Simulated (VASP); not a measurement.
Input of a VASP 6.6.1 run:

The input INCAR:

```
PREC     = Accurate       # precision mode
ENCUT    = 500            # plane-wave cutoff, eV
EDIFF    = 1E-6           # SCF threshold, eV
ISMEAR   = 0              # smearing method
SIGMA    = 0.1            # smearing width, eV
LREAL    = F              # projectors in reciprocal space
LASPH    = T              # aspherical terms in the spheres
NELM     = 120            # most SCF steps
ALGO     = Normal         # electronic algorithm
ISIF     = 2              # what is computed and relaxed
LWAVE    = F              # write WAVECAR
LCHARG   = T              # write CHGCAR
GGA      = PE             # functional
LELF     = T              # ELF
LVHAR    = T            
NBANDS   = 15             # bands
GGA_COMPAT= F
```

KPOINTS

```
regular mesh
0
Gamma
  6 6 4
```

POSCAR

```
SnH2
1.0
    3.1526723212      0.0000000000      0.0000000000
   -1.5763361606      2.7302943200      0.0000000000
    0.0000000000      0.0000000000      7.4223927222
Sn H
1 2
Direct
    0.0000000000      0.0000000000      0.0000000000
    0.0000000000      0.0000000000      0.4492911387
    0.0000000000      0.0000000000      0.5507088613
```

Potentials or basis: VASP PAW PBE potentials, release 64 (Sn_d, H).

Command:

```console
$ cat potpaw_PBE.64/Sn_d/POTCAR potpaw_PBE.64/H/POTCAR > POTCAR
$ mpirun -np 1 vasp_std > vasp.out
```

Q: Estimate the largest force.

A: 0.012 eV/Å.

Q: What does it give for the pressure?

A: 0.0 GPa.

Forces in eV/Å, atoms in the order of the input:
```
Sn   0.000  0.000  0.000
H    0.000  0.000 -0.012
H    0.000  0.000  0.012
```

Caveat: the k points lie up to 0.38 Å⁻¹ apart.

Timing: the PBE single point behind this (3 atoms in its input) took 33 s on one MPI rank of Intel Xeon 8259CL. The host was shared with other jobs.
